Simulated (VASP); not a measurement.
Write the native input for VASP 6.6.1 that does the following.

| Property | Result |
| --- | --- |
| Task | single point |
| Functional | PBEsol |
| Potentials or basis | VASP PAW PBE potentials, release 64 (Ni, O) |
| Cutoff | 600 eV |
| k mesh | 7 × 7 × 7 |
| Occupations | gaussian, width 0.05 eV |
| Spin | no spin polarisation |
| Hubbard terms | Ni d U = 1.0 eV |
| Dipole correction | no |
| Further INCAR settings | ALGO = Normal; EDIFF = 1e-06; NBANDS = 15 |

The structure of NiO lies in POSCAR:

```
NiO
1.0
    2.5046153800      0.0000000000      0.0000000000
    0.0000000000      2.5046153800      0.0000000000
    0.0000000000      0.0000000000      2.5046153800
Ni O
1 1
Direct
    0.0000000000      0.0000000000      0.0000000000
    0.5000000000      0.5000000000      0.5000000000
```

One way to write it, as run:

INCAR

```
PREC = Accurate ; ENCUT = 600
EDIFF = 1E-6 ; ISMEAR = 0
SIGMA = 0.05 ; LREAL = False
LASPH = True ; NELM = 200
ALGO = Normal ; ISIF = 2
LWAVE = False ; LCHARG = False
LMAXMIX = 4 ; LDAU = True
LDAUTYPE = 2 ; LDAUL = 2 -1
LDAUU = 1 0 ; LDAUJ = 0 0
LDAUPRINT = 1 ; GGA = PS
NBANDS = 15 ; GGA_COMPAT = False
```

KPOINTS

```
regular mesh
0
Gamma
  7 7 7
```

Potentials or basis: VASP PAW PBE potentials, release 64 (Ni, O).

The run is started by

```bash
$ cat potpaw_PBE.64/Ni/POTCAR potpaw_PBE.64/O/POTCAR > POTCAR
$ mpirun -np 1 vasp_std > vasp.out
```

It gave:

* Pressure: 8.5 GPa
* Band gap on the k mesh: zero (bands 8 and 9 overlap by 1.74 eV)

Caveat: the cell stands under pressure; the PAW data sets were made with another functional, which shifts forces and pressure a little; the run has no spin polarisation; U without spin polarisation on a metal has little footing.

Run time: 7.2 s on 1 thread of Intel Xeon 8259CL, on a shared host, peak memory 0.12 GiB.
